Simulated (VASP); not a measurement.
Write the native input for VASP 6.6.1 that does the following.

- Task: single point
- Functional: TPSS
- Potentials or basis: VASP PAW PBE potentials, release 64 (In_d, P)
- Cutoff: 680 eV
- k mesh: 13 × 13 × 13
- Occupations: gaussian, width 0.03 eV
- Spin: no spin polarisation
- Tolerance level: screening
- Purpose: forces
- Further INCAR settings: ALGO = Normal; EDIFF = 1e-07; NBANDS = 29

The structure of InP lies in POSCAR:

```
InP
1.0
    0.0000000000      2.9305000000      2.9744575000
    2.9305000000      0.0000000000      2.9744575000
    2.9305000000      2.9305000000      0.0000000000
In P
1 1
Direct
    0.0000000000      0.0000000000      0.0000000000
    0.7585309700      0.7585309700      0.7414690300
```

This cell differs from its parent crystal: last atom moved by 0.05 Å along z, cell strained by +1.5% along z.

The input as run:

INCAR

```
SYSTEM = InP
METAGGA = TPSS ; ISMEAR = 0
SIGMA = 0.03 ; LWAVE = .False.
LCHARG = .False. ; ISIF = 2
PREC = Accurate ; LASPH = .True.
LREAL = .False. ; ALGO = Normal
EDIFF = 1E-7 ; NELM = 120
GGA_COMPAT = .False. ; ENCUT = 680
EFERMI = MIDGAP ; LMIXTAU = .True.
KPAR = 2 ; NBANDS = 29
```

KPOINTS

```
Automatic mesh
0
Gamma
  13 13 13
  0 0 0
```

Potentials or basis: VASP PAW PBE potentials, release 64 (In_d, P).

The run is started by

```bash
$ cat potpaw_PBE.64/In_d/POTCAR potpaw_PBE.64/P/POTCAR > POTCAR
$ mpirun -np 2 vasp_std > vasp.out
```

It gave:

```yaml
Pressure: 2.1 GPa
Largest_force: 0.399 eV/Å
Band_gap_on_the_k_mesh: 0.65 eV
```

Caveat: the cell differs from its parent crystal (last atom moved by 0.05 Å along z, cell strained by +1.5% along z); the PAW data sets were made with another functional, which shifts forces and pressure a little; spin-orbit coupling is left out, which moves the levels of the heavy elements.

It took 30 min on 2 MPI ranks on AMD EPYC 7R13 Processor (Zen 3), on a shared host, peak memory 0.65 GiB a rank.
